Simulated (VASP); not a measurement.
# PbO (Pm-3m) in VASP: further runs

Runs on PbO. Level: PBEsol. Tasks: single point.

Program: VASP 6.6.1. These are calculated values, not measurements. Logs are shortened: lines on timing, memory, paths and dates and some standing lists are left out, and cuts for length are marked.

## 1. The cell of the first run

It takes space group Pm-3m (No. 221, cubic). Conventional cell: a = 3.270 Å, b = 3.270 Å, c = 3.270 Å, α = 90.00°, β = 90.00°, γ = 90.00°. O (site symmetry m-3m) has 8 Pb at 2.83 Å and 6 O at 3.27 Å within 3.7 Å. Within 3.7 Å of Pb (site symmetry m-3m) lie 8 O at 2.83 Å and 6 Pb at 3.27 Å.

## 2. Single point, PBEsol (Te replaced by O, lengths x 0.848, strained)

INCAR

```
PREC = Accurate ; ENCUT = 600
EDIFF = 1E-6 ; ISMEAR = 0
SIGMA = 0.1 ; LREAL = F
LASPH = T ; NELM = 120
ALGO = Normal ; ISIF = 2
LWAVE = F ; LCHARG = F
GGA = PS ; NBANDS = 17
GGA_COMPAT = F
```

KPOINTS

```
Automatic mesh
0
Gamma
  6 6 6
```

POSCAR

```
PbO
1.0
    3.2704065893      0.0000000000      0.0000000000
    0.0000000000      3.2704065893      0.0000000000
    0.0000000000      0.0000000000      3.2704065893
O Pb
1 1
Direct
    0.5000000000      0.5000000000      0.5000000000
    0.0000000000      0.0000000000      0.0000000000
```

Potentials or basis: VASP PAW PBE potentials, release 64 (O, Pb_d).

Launch:

```sh
cat potpaw_PBE.64/O/POTCAR potpaw_PBE.64/Pb_d/POTCAR > POTCAR
mpirun -np 1 vasp_std > vasp.out
```

OUTCAR:

```text
PREC = Accurate
   ENCUT = 600
   EDIFF = 1E-6
   ISMEAR = 0
   LREAL = F
   LASPH = T
   NELM = 120
   ISIF = 2
   GGA = PS

 ion  position               nearest neighbor table
   1  0.500  0.500  0.500-   2 2.83   2 2.83   2 2.83   2 2.83   2 2.83   2 2.83   2 2.83   2 2.83

   2  0.000  0.000  0.000-   1 2.83   1 2.83   1 2.83   1 2.83   1 2.83   1 2.83   1 2.83   1 2.83

  LATTYP: Found a simple cubic cell.
 ALAT       =     3.2704065893

  Lattice vectors:

 A1 = (   3.2704065893,   0.0000000000,   0.0000000000)
 A2 = (   0.0000000000,   3.2704065893,   0.0000000000)
 A3 = (   0.0000000000,   0.0000000000,   3.2704065893)

Analysis of symmetry for initial positions (statically):
=====================================================================
 Subroutine PRICEL returns:
 Original cell was already a primitive cell.

 Routine SETGRP: Setting up the symmetry group for a
 simple cubic supercell.

 Subroutine GETGRP returns: Found 48 space group operations
 (whereof 48 operations were pure point group operations)
 out of a pool of 48 trial point group operations.

The static configuration has the point symmetry O_h .

Analysis of symmetry for dynamics (positions and initial velocities):
=====================================================================
 Subroutine PRICEL returns:
 Original cell was already a primitive cell.

 Routine SETGRP: Setting up the symmetry group for a
 simple cubic supercell.

 Subroutine GETGRP returns: Found 48 space group operations
 (whereof 48 operations were pure point group operations)
 out of a pool of 48 trial point group operations.

The dynamic configuration has the point symmetry O_h .

 Subroutine INISYM returns: Found 48 space group operations
 (whereof 48 operations are pure point group operations),
 and found     1 'primitive' translations

----------------------------------------------------------------------------------------

                                     Primitive cell

  volume of cell :      34.9788

  direct lattice vectors                    reciprocal lattice vectors
     3.270406589  0.000000000  0.000000000     0.305772378  0.000000000  0.000000000
     0.000000000  3.270406589  0.000000000     0.000000000  0.305772378  0.000000000
     0.000000000  0.000000000  3.270406589     0.000000000  0.000000000  0.305772378

  length of vectors
     3.270406589  3.270406589  3.270406589     0.305772378  0.305772378  0.305772378

  position of ions in fractional coordinates (direct lattice)
     0.500000000  0.500000000  0.500000000
     0.000000000  0.000000000  0.000000000

  ion indices of the primitive-cell ions
   primitive index   ion index
                 1           1
                 2           2

----------------------------------------------------------------------------------------

 KPOINTS: Automatic mesh

Automatic generation of k-mesh.
 Grid dimensions read from file:
 generate k-points for:    6    6    6

 Generating k-lattice:

  Cartesian coordinates                     Fractional coordinates (reciprocal lattice)
     0.050962063  0.000000000  0.000000000     0.166666667  0.000000000  0.000000000
     0.000000000  0.050962063  0.000000000     0.000000000  0.166666667  0.000000000
     0.000000000  0.000000000  0.050962063     0.000000000  0.000000000  0.166666667

  Length of vectors
     0.050962063  0.050962063  0.050962063

  Shift w.r.t. Gamma in fractional coordinates (k-lattice)
     0.000000000  0.000000000  0.000000000

 Subroutine IBZKPT returns following result:
 ===========================================

 Found     20 irreducible k-points:

 Following reciprocal coordinates:
            Coordinates               Weight
  0.000000  0.000000  0.000000      1.000000
  0.166667  0.000000  0.000000      6.000000
  0.333333  0.000000  0.000000      6.000000
  0.500000  0.000000  0.000000      3.000000
  0.166667  0.166667  0.000000     12.000000
  0.333333  0.166667  0.000000     24.000000
[... 12 lines left out ...]
  0.500000  0.500000  0.333333      6.000000
  0.500000  0.500000  0.500000      1.000000
   k-points           NKPTS =     20   k-points in BZ     NKDIM =     20   number of bands    NBANDS=     17
   number of dos      NEDOS =    301   number of ions     NIONS =      2
   total plane-waves  NPLWV =  21952
   dimension x,y,z NGX =    28 NGY =   28 NGZ =   28
   dimension x,y,z NGXF=    56 NGYF=   56 NGZF=   56
   ions per type =               1   1
   NGX,Y,Z   is equivalent  to a cutoff of  14.23, 14.23, 14.23 a.u.
   NGXF,Y,Z  is equivalent  to a cutoff of  28.47, 28.47, 28.47 a.u.
 SYSTEM =  unknown system
   PREC   = accura    normal or accurate (medium, high low for compatibility)
   ISTART =      0    job   : 0-new  1-cont  2-samecut
   ICHARG =      2    charge: 1-file 2-atom 10-const
   ISPIN  =      1    spin polarized calculation?
   LNONCOLLINEAR =      F non collinear calculations
   LSORBIT =      F    spin-orbit coupling
   LASPH  =      T    aspherical Exc in radial PAW
   ENCUT  =  600.0 eV  44.10 Ry    6.64 a.u.   6.53  6.53  6.53*2*pi/ulx,y,z
   NELM   =    120;   NELMIN=  2; NELMDL= -5     # of ELM steps
   EDIFF  = 0.1E-05   stopping-criterion for ELM
   LREAL  =      F    real-space projection
   EDIFFG = 0.1E-04   stopping-criterion for IOM
   NSW    =      0    number of steps for IOM
   IBRION =     -1    ionic relax: 0-MD 1-quasi-New 2-CG
   NFREE  =      0    steps in history (QN), initial steepest desc. (CG)
   ISIF   =      2    stress and relaxation
   ISYM   =      2    0-nonsym 1-usesym 2-fastsym
   POTIM  = 0.5000    time-step for ionic-motion
   TEBEG  =    0.0;   TEEND  =   0.0 temperature during run
   PSTRESS=    0.0 pullay stress
   NELECT =      20.0000    total number of electrons
   NUPDOWN=      -1.0000    fix difference up-down
   EMIN   =  10.00;   EMAX   =-10.00  energy-range for DOS
   EFERMI =   0.00;   METHOD = LEGACY
   ISMEAR =     0;   SIGMA  =   0.10  broadening in eV -4-tet -1-fermi 0-gaus
   EFERMI_NEDOS =   21; number of points for ismear=-14 and -15
   IALGO  =     38    algorithm
   IMIX   =      4    mixing-type and parameters
     AMIX     =   0.40;   BMIX     =  1.00
     AMIX_MAG =   1.60;   BMIX_MAG =  1.00
  volume/ion in A,a.u.               =      17.49       118.02
  Fermi-wavevector in a.u.,A,eV,Ry     =   1.358782  2.567725 25.120276  1.846288
  Thomas-Fermi vector in A             =   2.485586
   LORBIT       =      0    0 simple, 1 ext, 2 COOP (PROOUT), +10 PAW based schemes
   GGA     = PS    functional components
   LHFCALC =     F    Hartree Fock is set to
   AEXX    =    0.0000 exact exchange contribution
   IVDW    =     0    specifies the selected vdW correction
   LEPSILON=     F    determine dielectric tensor
   LRPA    =     F    only Hartree local field effects (RPA)
 non-spin polarized calculation
 Gauss-broadening in eV      SIGMA  =   0.10
  energy-cutoff  :      600.00
  volume of cell :       34.98
 maximum number of plane-waves:      1189
 NGX is ok and might be reduce to    28

 number of electron      20.0000000 magnetization

 Free energy of the ion-electron system (eV)
  ---------------------------------------------------
  ext. energy  EPLUGINS =         0.00000000
  ---------------------------------------------------
  free energy    TOTEN  =       -10.42509242 eV

  energy without entropy =      -10.42508144  energy(sigma->0) =      -10.42508693

 E-fermi :   5.9944     XC(G=0): -11.1030

 val. band max:        5.7273244825   @ k =   0.1667   0.1667   0.1667
 cond. band min:       6.2191662715   @ k =   0.5000   0.0000   0.0000
 fundamental gap:      0.4918417890
 Fermi energy:         5.9944187817

 k-point     1 :       0.0000    0.0000    0.0000
  band No.  band energies     occupation
      1     -10.6517      2.00000
      2     -10.6488      2.00000
      3     -10.6488      2.00000
      4     -10.0855      2.00000
      5     -10.0855      2.00000
      6     -10.0855      2.00000
[... 9 lines left out ...]
     16      21.8090      0.00000
     17      24.3726      0.00000

 k-point     2 :       0.1667    0.0000    0.0000
  band No.  band energies     occupation
      1     -10.6420      2.00000
      2     -10.5621      2.00000
      3     -10.5021      2.00000
      4     -10.1233      2.00000
      5     -10.1233      2.00000
      6     -10.0823      2.00000
[... 9 lines left out ...]
     16      22.3554      0.00000
     17      23.4347      0.00000

 k-point     3 :       0.3333    0.0000    0.0000
  band No.  band energies     occupation
      1     -10.6283      2.00000
      2     -10.3741      2.00000
      3     -10.1978      2.00000
      4     -10.1978      2.00000
      5     -10.1967      2.00000
      6     -10.0760      2.00000
[... 9 lines left out ...]
     16      19.9498      0.00000
     17      23.5480      0.00000

 k-point     4 :       0.5000    0.0000    0.0000
  band No.  band energies     occupation
      1     -10.6214      2.00000
      2     -10.2719      2.00000
      3     -10.2345      2.00000
      4     -10.2345      2.00000
      5     -10.0729      2.00000
      6     -10.0412      2.00000
[... 9 lines left out ...]
     16      21.7275      0.00000
     17      22.5643      0.00000
[... 263 lines left out ...]
      1     -10.6304      2.00000
      2     -10.3687      2.00000
      3     -10.3177      2.00000
      4     -10.1392      2.00000
      5     -10.0268      2.00000
      6      -9.3443      2.00000
[... 9 lines left out ...]
     16      19.1115      0.00000
     17      25.4784      0.00000

 k-point    19 :       0.5000    0.5000    0.3333
  band No.  band energies     occupation
      1     -10.5902      2.00000
      2     -10.3636      2.00000
      3     -10.3636      2.00000
      4     -10.0818      2.00000
      5      -9.9614      2.00000
      6      -9.3977      2.00000
[... 9 lines left out ...]
     16      18.7884      0.00000
     17      24.8870      0.00000

 k-point    20 :       0.5000    0.5000    0.5000
  band No.  band energies     occupation
      1     -10.4139      2.00000
      2     -10.4139      2.00000
      3     -10.4139      2.00000
      4      -9.9592      2.00000
      5      -9.9592      2.00000
      6      -9.5578      2.00000
[... 9 lines left out ...]
     16      18.5713      0.00000
     17      24.0249      0.00000

------------------------ aborting loop because EDIFF is reached ----------------------------------------

  FORCE on cell =-STRESS in cart. coord.  units (eV):
  Direction    XX          YY          ZZ          XY          YZ          ZX
  --------------------------------------------------------------------------------------
  -------------------------------------------------------------------------------------
  Total       -1.9497108     -1.9497108     -1.9497108      0.0000000      0.0000000     -0.0000000
  in kB      -89.3049493    -89.3049493    -89.3049493      0.0000000      0.0000000     -0.0000000
  external PRESSURE =     -89.3049493 kB  Pullay stress =       0.0000000 kB

 VOLUME and BASIS-vectors are now :
 -----------------------------------------------------------------------------
  energy-cutoff  :      600.00
  volume of cell :       34.98
      direct lattice vectors                 reciprocal lattice vectors
     3.270406589  0.000000000  0.000000000     0.305772378  0.000000000  0.000000000
     0.000000000  3.270406589  0.000000000     0.000000000  0.305772378  0.000000000
     0.000000000  0.000000000  3.270406589     0.000000000  0.000000000  0.305772378

 POSITION                                       TOTAL-FORCE (eV/Angst)
 -----------------------------------------------------------------------------------
      1.63520      1.63520      1.63520         0.000000      0.000000      0.000000
      0.00000      0.00000      0.00000         0.000000      0.000000      0.000000
 -----------------------------------------------------------------------------------
    total drift:                                0.000000      0.000000      0.000000

  FREE ENERGIE OF THE ION-ELECTRON SYSTEM (eV)
  ---------------------------------------------------
  free  energy   TOTEN  =       -10.4250924190 eV

  energy  without entropy=      -10.4250814431  energy(sigma->0) =      -10.42508693
```

Run time: 31 s. Hardware: 1 thread of AMD EPYC 7R13, shared host; peak memory 0.13 GiB.

What came out:

```yaml
Free_energy: -10.4251 eV
Pressure: -8.9 GPa
Band_gap_on_the_k_mesh: 0.49 eV (least direct gap 0.69 eV)
```

Caveat: the cell differs from its parent crystal (Te replaced by O, lengths x 0.848, strained); the cell stands under tension; the PAW data sets were made with another functional, which shifts forces and pressure a little; spin-orbit coupling is left out, which moves the levels of the heavy elements.

## 3. Single point, PBEsol (Te replaced by O, lengths x 0.848, strained)

INCAR

```
PREC = Accurate ; ENCUT = 600
EDIFF = 1E-6 ; ISMEAR = 0
SIGMA = 0.02 ; LREAL = False
LASPH = True ; NELM = 120
ALGO = Normal ; ISIF = 2
LWAVE = False ; LCHARG = False
GGA = PS ; NBANDS = 17
GGA_COMPAT = False
```

KPOINTS

```
regular mesh
0
Gamma
  12 12 12
```

POSCAR is that of step 2.

Potentials or basis: VASP PAW PBE potentials, release 64 (O, Pb_d).

Launch:

```sh
cat potpaw_PBE.64/O/POTCAR potpaw_PBE.64/Pb_d/POTCAR > POTCAR
mpirun -np 1 vasp_std > vasp.out
```

OUTCAR:

```text
PREC = Accurate
   ENCUT = 600
   EDIFF = 1E-6
   ISMEAR = 0
   LREAL = False
   LASPH = True
   NELM = 120
   ISIF = 2
   GGA = PS

 ion  position               nearest neighbor table
   1  0.500  0.500  0.500-   2 2.83   2 2.83   2 2.83   2 2.83   2 2.83   2 2.83   2 2.83   2 2.83

   2  0.000  0.000  0.000-   1 2.83   1 2.83   1 2.83   1 2.83   1 2.83   1 2.83   1 2.83   1 2.83

  LATTYP: Found a simple cubic cell.
 ALAT       =     3.2704065893

  Lattice vectors:

 A1 = (   3.2704065893,   0.0000000000,   0.0000000000)
 A2 = (   0.0000000000,   3.2704065893,   0.0000000000)
 A3 = (   0.0000000000,   0.0000000000,   3.2704065893)

Analysis of symmetry for initial positions (statically):
=====================================================================
 Subroutine PRICEL returns:
 Original cell was already a primitive cell.

 Routine SETGRP: Setting up the symmetry group for a
 simple cubic supercell.

 Subroutine GETGRP returns: Found 48 space group operations
 (whereof 48 operations were pure point group operations)
 out of a pool of 48 trial point group operations.

The static configuration has the point symmetry O_h .

Analysis of symmetry for dynamics (positions and initial velocities):
[... 159 lines left out ...]

 E-fermi :   6.1492     XC(G=0): -11.1015

 val. band max:        6.0693423045   @ k =   0.5000   0.0833   0.0000
 cond. band min:       6.2300273879   @ k =   0.5000   0.0000   0.0000
 fundamental gap:      0.1606850834
 Fermi energy:         6.1492287307

 k-point     1 :       0.0000    0.0000    0.0000
  band No.  band energies     occupation
      1     -10.6502      2.00000
      2     -10.6502      2.00000
      3     -10.6404      2.00000
      4     -10.0866      2.00000
      5     -10.0866      2.00000
      6     -10.0866      2.00000
[... 457 lines left out ...]
      4     -10.1767      2.00000
      5     -10.0891      2.00000
      6      -9.2909      2.00000
[... 9 lines left out ...]
     16      21.6155      0.00000
     17      22.0804      0.00000

 [... further k-points ...]

------------------------ aborting loop because EDIFF is reached ----------------------------------------

  FORCE on cell =-STRESS in cart. coord.  units (eV):
  Direction    XX          YY          ZZ          XY          YZ          ZX
  --------------------------------------------------------------------------------------
  -------------------------------------------------------------------------------------
  Total       -1.9297464     -1.9297464     -1.9297464      0.0000000      0.0000000     -0.0000000
  in kB      -88.3904971    -88.3904971    -88.3904971      0.0000000      0.0000000     -0.0000000
  external PRESSURE =     -88.3904971 kB  Pullay stress =       0.0000000 kB

 VOLUME and BASIS-vectors are now :
 -----------------------------------------------------------------------------
  energy-cutoff  :      600.00
  volume of cell :       34.98
      direct lattice vectors                 reciprocal lattice vectors
     3.270406589  0.000000000  0.000000000     0.305772378  0.000000000  0.000000000
     0.000000000  3.270406589  0.000000000     0.000000000  0.305772378  0.000000000
     0.000000000  0.000000000  3.270406589     0.000000000  0.000000000  0.305772378

 POSITION                                       TOTAL-FORCE (eV/Angst)
 -----------------------------------------------------------------------------------
      1.63520      1.63520      1.63520         0.000000      0.000000      0.000000
      0.00000      0.00000      0.00000         0.000000      0.000000      0.000000
 -----------------------------------------------------------------------------------
    total drift:                                0.000000      0.000000      0.000000

  FREE ENERGIE OF THE ION-ELECTRON SYSTEM (eV)
  ---------------------------------------------------
  free  energy   TOTEN  =       -10.4228141685 eV

  energy  without entropy=      -10.4228141685  energy(sigma->0) =      -10.42281417
```

OSZICAR:

```text
N       E                     dE             d eps       ncg     rms          rms(c)
DAV:   1     0.182925177816E+03    0.18293E+03   -0.11254E+04  2888   0.158E+03
DAV:   2     0.928893745259E+00   -0.18200E+03   -0.17295E+03  3212   0.383E+02
DAV:   3    -0.121964131755E+02   -0.13125E+02   -0.12988E+02  3417   0.107E+02
DAV:   4    -0.124577616869E+02   -0.26135E+00   -0.26117E+00  3506   0.155E+01
DAV:   5    -0.124659083247E+02   -0.81466E-02   -0.81461E-02  3875   0.270E+00    0.789E+00
DAV:   6    -0.108842011141E+02    0.15817E+01   -0.13382E+01  3884   0.259E+01    0.576E+00
DAV:   7    -0.104620911634E+02    0.42211E+00   -0.23758E+00  3568   0.101E+01    0.144E+00
DAV:   8    -0.104691205761E+02   -0.70294E-02   -0.55262E-01  3635   0.847E+00    0.114E+00
DAV:   9    -0.104226906289E+02    0.46430E-01   -0.10620E-01  3603   0.414E+00    0.169E-01
DAV:  10    -0.104231150154E+02   -0.42439E-03   -0.90767E-03  3775   0.782E-01    0.137E-01
DAV:  11    -0.104229177369E+02    0.19728E-03   -0.21483E-03  3090   0.350E-01    0.785E-02
DAV:  12    -0.104228149731E+02    0.10276E-03   -0.15478E-04  3387   0.131E-01    0.112E-02
DAV:  13    -0.104228142567E+02    0.71642E-06   -0.10997E-05  3765   0.261E-02    0.272E-03
DAV:  14    -0.104228141685E+02    0.88164E-07   -0.55131E-07  1836   0.576E-03
   1 F= -.10422814E+02 E0= -.10422814E+02  d E =-.108269E-10
```

Wall time 2.1 min (1 thread of AMD EPYC 7R13, shared host); peak memory 0.17 GiB.

Results:

| Property | Result |
| --- | --- |
| Free energy | -10.4228 eV |
| Pressure | -8.8 GPa |
| Band gap on the k mesh | 0.16 eV (least direct gap 0.22 eV) |

Levels at points of the mesh, in eV from the valence-band top:
```tsv
k point	band 6	band 7	band 8	band 9	band 10	band 11	band 12	band 13	band 14	band 15
(0.00, 0.00, 0.00)	-16.16	-8.40	-1.57	-1.57	-1.57	7.89	7.89	7.89	9.30	9.30
(0.50, 0.00, 0.00)	-16.10	-8.86	-0.85	-0.85	-0.54	0.16	7.27	7.27	10.87	12.54
(0.50, 0.50, 0.00)	-15.15	-6.13	-4.17	-4.17	-0.82	3.65	3.65	9.25	9.78	15.41
(0.50, 0.50, 0.50)	-15.61	-3.89	-2.02	-2.02	-2.02	0.70	0.70	0.70	12.51	12.51
```

Caveat: the cell differs from its parent crystal (Te replaced by O, lengths x 0.848, strained); the cell stands under tension; the PAW data sets were made with another functional, which shifts forces and pressure a little; spin-orbit coupling is left out, which moves the levels of the heavy elements. A k mesh can miss the band edges.
